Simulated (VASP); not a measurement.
# Eu2H6Pt (P-1) in VASP: single point with PBE

Aim: the single point of Eu2H6Pt with PBE.

Everything below comes from runs of VASP 6.6.1. Logs are shortened: lines on timing, memory, paths and dates and some standing lists are left out, and cuts for length are marked.

### 1 The cell of the first run

The typed cell holds 9 atoms: a = 5.103 Å, b = 5.079 Å, c = 4.264 Å, α = 89.73°, β = 90.01°, γ = 120.16°.

### 2 Single point, PBE, collinear spin, ferromagnetic start

The input, INCAR:

```
SYSTEM = Eu2H6Pt
  PREC = Accurate
  ENCUT = 520
  EDIFF = 1E-7
  ISMEAR = -1
  SIGMA = 0.0282
  LREAL = .False.
  LASPH = .True.
  NELM = 150
  ALGO = Normal
  ISIF = 2
  LWAVE = .False.
  LCHARG = .False.
  ISPIN = 2
  MAGMOM = 7.29 7.29 0.11 0 0 0 0 0 0
  LORBIT = 11
  LMAXMIX = 6
  GGA = PE
  NBANDS = 39
```

The input, KPOINTS:

```
Automatic mesh
0
Gamma
  4 4 4
  0 0.5 0
```

The input, POSCAR:

```
Eu2H6Pt
1.0
    5.1025405915     -0.0004010793     -0.0014168491
   -2.5514749513      4.3915286454      0.0158515130
    0.0004606544      0.0079203715      4.2642253691
Eu Pt H
2 1 6
Direct
    0.3265238571      0.6638857578      0.2654397469
    0.6597039068      0.3302441046      0.7346215245
    0.9931138604     -0.0029352904      1.0000297350
    0.8247633805      0.1657883743      0.2276750162
    0.8231126563      0.6570585136      0.2265249975
    0.3303912174      0.1658836215      0.2275316098
    0.1614610731      0.8283357307      0.7723888564
    0.6558339366      0.8282429000      0.7725321158
    0.1631151118      0.3370722880      0.7735383978
```

Potentials or basis: VASP PAW PBE potentials, release 64 (Eu, Pt, H).

On the command line:

```bash
$ cat potpaw_PBE.64/Eu/POTCAR potpaw_PBE.64/Pt/POTCAR potpaw_PBE.64/H/POTCAR > POTCAR
$ mpirun -np 1 vasp_std > vasp.out
```

OUTCAR:

```text
SYSTEM = Eu2H6Pt
   PREC = Accurate
   ENCUT = 520
   EDIFF = 1E-7
   ISMEAR = -1
   LREAL = .False.
   LASPH = .True.
   NELM = 150
   ISIF = 2
   ISPIN = 2
   LORBIT = 11
   GGA = PE

 ion  position               nearest neighbor table
   1  0.327  0.664  0.265-   3 3.14   3 3.15   3 3.15   2 3.55   2 3.55   2 3.55
   2  0.660  0.330  0.735-   3 3.14   3 3.15   3 3.15   1 3.55   1 3.55   1 3.55
   3  0.993  0.997  0.000-   9 1.77   5 1.77   7 1.78   4 1.78   8 1.78   6 1.78   2 3.14   1 3.14
                             2 3.15   1 3.15   2 3.15   1 3.15
   4  0.825  0.166  0.228-   3 1.78
   5  0.823  0.657  0.227-   3 1.77
   6  0.330  0.166  0.228-   3 1.78
   7  0.161  0.828  0.772-   3 1.78
   8  0.656  0.828  0.773-   3 1.78
   9  0.163  0.337  0.774-   3 1.77

  LATTYP: Found a triclinic cell.
 ALAT       =     5.0789565406
 B/A-ratio  =     0.9998904029
 C/A-ratio  =     0.8395883516
 COS(alpha) =     0.0045026564
 COS(beta)  =     0.0046727446
 COS(gamma) =     0.4952903848

  Lattice vectors:

 A1 = (   2.5514749513,  -4.3915286454,  -0.0158515130)
 A2 = (  -2.5510656402,  -4.3911275661,  -0.0144346639)
 A3 = (  -0.0004606544,  -0.0079203715,  -4.2642253691)

Analysis of symmetry for initial positions (statically):
=====================================================================
 Subroutine PRICEL returns:
 Original cell was already a primitive cell.

 Routine SETGRP: Setting up the symmetry group for a
 triclinic supercell.

 Subroutine GETGRP returns: Found  2 space group operations
 (whereof  1 operations were pure point group operations)
 out of a pool of  2 trial point group operations.

The static configuration has the point symmetry C_1 .
 The point group associated with its full space group is S_2 .

Analysis of symmetry for dynamics (positions and initial velocities):
=====================================================================
 Subroutine PRICEL returns:
 Original cell was already a primitive cell.

 Routine SETGRP: Setting up the symmetry group for a
 triclinic supercell.

 Subroutine GETGRP returns: Found  2 space group operations
 (whereof  1 operations were pure point group operations)
 out of a pool of  2 trial point group operations.

The dynamic configuration has the point symmetry C_1 .
 The point group associated with its full space group is S_2 .

Analysis of structural, dynamic, and magnetic symmetry:
=====================================================================
 Subroutine PRICEL returns:
 Original cell was already a primitive cell.

 Routine SETGRP: Setting up the symmetry group for a
 triclinic supercell.

 Subroutine GETGRP returns: Found  2 space group operations
 (whereof  1 operations were pure point group operations)
 out of a pool of  2 trial point group operations.

The overall configuration has the point symmetry C_1 .
 The point group associated with its full space group is S_2 .

 Subroutine INISYM returns: Found  2 space group operations
 (whereof  1 operations are pure point group operations),
 and found     1 'primitive' translations

----------------------------------------------------------------------------------------

                                     Primitive cell

  volume of cell :      95.5476

  direct lattice vectors                    reciprocal lattice vectors
     5.102540592 -0.000401079 -0.001416849     0.195989689  0.113870706 -0.000232676
    -2.551474951  4.391528645  0.015851513     0.000017782  0.227723000 -0.000422975
[... 81 lines left out ...]
   k-points           NKPTS =     32   k-points in BZ     NKDIM =     32   number of bands    NBANDS=     39
   number of dos      NEDOS =    301   number of ions     NIONS =      9
   total plane-waves  NPLWV =  51200
   dimension x,y,z NGX =    40 NGY =   40 NGZ =   32
   dimension x,y,z NGXF=    80 NGYF=   80 NGZF=   64
   ions per type =               2   1   6
   NGX,Y,Z   is equivalent  to a cutoff of  13.03, 13.09, 12.48 a.u.
   NGXF,Y,Z  is equivalent  to a cutoff of  26.06, 26.19, 24.95 a.u.
 SYSTEM =  Eu2H6Pt
   PREC   = accura    normal or accurate (medium, high low for compatibility)
   ISTART =      0    job   : 0-new  1-cont  2-samecut
   ICHARG =      2    charge: 1-file 2-atom 10-const
   ISPIN  =      2    spin polarized calculation?
   LNONCOLLINEAR =      F non collinear calculations
   LSORBIT =      F    spin-orbit coupling
   LASPH  =      T    aspherical Exc in radial PAW
   ENCUT  =  520.0 eV  38.22 Ry    6.18 a.u.   9.49  9.44  7.93*2*pi/ulx,y,z
   NELM   =    150;   NELMIN=  2; NELMDL= -5     # of ELM steps
   EDIFF  = 0.1E-06   stopping-criterion for ELM
   LREAL  =      F    real-space projection
   EDIFFG = 0.1E-05   stopping-criterion for IOM
   NSW    =      0    number of steps for IOM
   IBRION =     -1    ionic relax: 0-MD 1-quasi-New 2-CG
   NFREE  =      0    steps in history (QN), initial steepest desc. (CG)
   ISIF   =      2    stress and relaxation
   ISYM   =      2    0-nonsym 1-usesym 2-fastsym
   POTIM  = 0.5000    time-step for ionic-motion
   TEBEG  =    0.0;   TEEND  =   0.0 temperature during run
   PSTRESS=    0.0 pullay stress
   NELECT =      50.0000    total number of electrons
   NUPDOWN=      -1.0000    fix difference up-down
   EMIN   =  10.00;   EMAX   =-10.00  energy-range for DOS
   EFERMI =   0.00;   METHOD = LEGACY
   ISMEAR =    -1;   SIGMA  =   0.03  broadening in eV -4-tet -1-fermi 0-gaus
   EFERMI_NEDOS =   21; number of points for ismear=-14 and -15
   IALGO  =     38    algorithm
   IMIX   =      4    mixing-type and parameters
     AMIX     =   0.40;   BMIX     =  1.00
     AMIX_MAG =   1.60;   BMIX_MAG =  1.00
  volume/ion in A,a.u.               =      10.62        71.64
  Fermi-wavevector in a.u.,A,eV,Ry     =   1.319243  2.493008 23.679621  1.740403
  Thomas-Fermi vector in A             =   2.449155
   LORBIT       =     11    0 simple, 1 ext, 2 COOP (PROOUT), +10 PAW based schemes
   GGA     = PE    functional components
   LHFCALC =     F    Hartree Fock is set to
   AEXX    =    0.0000 exact exchange contribution
   IVDW    =     0    specifies the selected vdW correction
   LEPSILON=     F    determine dielectric tensor
   LRPA    =     F    only Hartree local field effects (RPA)
 spin polarized calculation
  energy-cutoff  :      520.00
  volume of cell :       95.55
 maximum number of plane-waves:      2590
 NGX is ok and might be reduce to    40
   NGX = 19   NGY = 19   NGZ = 15

 number of electron      49.9999999 magnetization      14.2418365

 Free energy of the ion-electron system (eV)
  ---------------------------------------------------
  ext. energy  EPLUGINS =         0.00000000
  ---------------------------------------------------
  free energy    TOTEN  =       -53.12049508 eV

  energy without entropy =      -53.11308529  energy(sigma->0) =      -53.11679019

 E-fermi :   4.6809     XC(G=0): -10.6669

 val. band max:        4.6748165886   @ k =  -0.2500   0.3750   0.0000
 cond. band min:       4.7027793669   @ k =  -0.2500  -0.3750   0.2500
 fundamental gap:      0.0279627783
 Fermi energy:         4.6809164517

 spin component 1

 k-point     1 :      -0.0000    0.1250    0.0000
  band No.  band energies     occupation
      1     -36.8365      1.00000
      2     -36.7512      1.00000
      3     -15.8630      1.00000
      4     -15.8550      1.00000
      5     -15.7647      1.00000
      6     -15.4884      1.00000
[... 949 lines left out ...]
     36       7.0119      0.00000
     37       7.7095      0.00000

 [... further k-points ...]

 spin component 2

 k-point     1 :      -0.0000    0.1250    0.0000
  band No.  band energies     occupation
      1     -33.7614      1.00000
      2     -33.6546      1.00000
      3     -13.6742      1.00000
      4     -13.6623      1.00000
      5     -13.5566      1.00000
      6     -13.2325      1.00000
[... 949 lines left out ...]
     36       9.3542      0.00000
     37       9.5027      0.00000

 [... further k-points ...]

 [bands above 37 left out]

------------------------ aborting loop because EDIFF is reached ----------------------------------------

  FORCE on cell =-STRESS in cart. coord.  units (eV):
  Direction    XX          YY          ZZ          XY          YZ          ZX
  --------------------------------------------------------------------------------------
  -------------------------------------------------------------------------------------
  Total        2.8305684      2.8030179      2.7976084      0.0009964      0.0141306      0.0017821
  in kB       47.4640189     47.0020415     46.9113335      0.0167072      0.2369472      0.0298833
  external PRESSURE =      47.1257979 kB  Pullay stress =       0.0000000 kB

 VOLUME and BASIS-vectors are now :
 -----------------------------------------------------------------------------
  energy-cutoff  :      520.00
  volume of cell :       95.55
      direct lattice vectors                 reciprocal lattice vectors
     5.102540592 -0.000401079 -0.001416849     0.195989689  0.113870706 -0.000232676
    -2.551474951  4.391528645  0.015851513     0.000017782  0.227723000 -0.000422975
     0.000460654  0.007920372  4.264225369     0.000065054 -0.000808685  0.234510676

 POSITION                                       TOTAL-FORCE (eV/Angst)
 -----------------------------------------------------------------------------------
     -0.02766      2.91744      1.14196         0.000307      0.002398     -0.007231
      2.52389      1.45583      3.13689        -0.000307     -0.002398      0.007231
      2.52342      4.37824      0.01452        -0.000000     -0.000000      0.000000
      3.78549      0.72954      0.97232        -0.010219      0.007294      0.010073
      2.52360      2.88696      0.97520         0.000207     -0.008242      0.006099
      1.26269      0.73015      0.97241         0.009546      0.006754      0.011035
     -1.28926      3.64371      3.30654         0.010219     -0.007294     -0.010073
      1.23353      3.64311      3.30645        -0.009546     -0.006754     -0.011035
     -0.02737      1.48632      3.30365        -0.000207      0.008242     -0.006099
 -----------------------------------------------------------------------------------
    total drift:                                0.002108     -0.003112     -0.017734

  FREE ENERGIE OF THE ION-ELECTRON SYSTEM (eV)
  ---------------------------------------------------
  free  energy   TOTEN  =       -53.1204950844 eV

  energy  without entropy=      -53.1130852863  energy(sigma->0) =      -53.11679019

 total charge

# of ion       s       p       d       f       tot
--------------------------------------------------
    1        2.038   5.755   0.385   6.631  14.809
    2        2.038   5.755   0.385   6.631  14.809
    3        0.703   0.818   8.172   0.000   9.693
    4        0.521   0.017   0.000   0.000   0.538
    5        0.521   0.017   0.000   0.000   0.539
    6        0.521   0.017   0.000   0.000   0.538
    7        0.521   0.017   0.000   0.000   0.538
    8        0.521   0.017   0.000   0.000   0.538
    9        0.521   0.017   0.000   0.000   0.539
--------------------------------------------------
tot          7.906  12.429   8.942  13.262  42.539

 magnetization (x)

# of ion       s       p       d       f       tot
--------------------------------------------------
    1       -0.008  -0.106   0.117   6.597   6.600
    2       -0.008  -0.106   0.117   6.597   6.600
    3        0.004  -0.001   0.146   0.000   0.149
    4       -0.008   0.002   0.000   0.000  -0.006
    5       -0.008   0.002   0.000   0.000  -0.006
    6       -0.008   0.002   0.000   0.000  -0.006
    7       -0.008   0.002   0.000   0.000  -0.006
    8       -0.008   0.002   0.000   0.000  -0.006
    9       -0.008   0.002   0.000   0.000  -0.006
--------------------------------------------------
tot         -0.060  -0.202   0.380  13.194  13.312
```

Wall time 9.1 min (1 thread of Intel Xeon Platinum 8375C at 2.90GHz (Ice Lake), shared host); peak memory 0.39 GiB.

What came out:

```yaml
Free_energy: -53.1205 eV
Pressure: 4.7 GPa
Largest_force: 0.016 eV/Å
Net_moment: 14.24 μB per cell
Site_moments: Eu +6.60; Pt +0.15; H -0.01 μB
Valence_electrons_inside_the_program's_atomic_spheres: Eu 14.81; Pt 9.69; H 0.54
```

Forces in eV/Å, atoms in the order of the input:
```
Eu   0.000  0.002 -0.007
Eu   0.000 -0.002  0.007
Pt   0.000  0.000  0.000
H   -0.010  0.007  0.010
H    0.000 -0.008  0.006
H    0.010  0.007  0.011
H    0.010 -0.007 -0.010
H   -0.010 -0.007 -0.011
H    0.000  0.008 -0.006
```

Levels at points of the mesh, in eV from the Fermi level:
Spin up:
| k point | band 29 | band 30 | band 31 | band 32 | band 33 | band 34 | band 35 | band 36 |
| --- | --- | --- | --- | --- | --- | --- | --- | --- |
| (0.00, 0.12, 0.00) | -0.35 | -0.31 | -0.29 | 0.49 | 0.79 | 1.16 | 1.83 | 1.84 |
Spin down:
| k point | band 15 | band 16 | band 17 | band 18 | band 19 | band 20 | band 21 | band 22 |
| --- | --- | --- | --- | --- | --- | --- | --- | --- |
| (0.00, 0.12, 0.00) | -4.24 | -4.22 | -4.22 | 0.79 | 1.08 | 1.27 | 2.49 | 2.54 |

Caveat: the k points lie up to 0.37 Å⁻¹ apart; spin-orbit coupling is left out, which moves the levels of the heavy elements; semilocal functionals describe open f shells poorly, which spoils levels, moments and volumes.
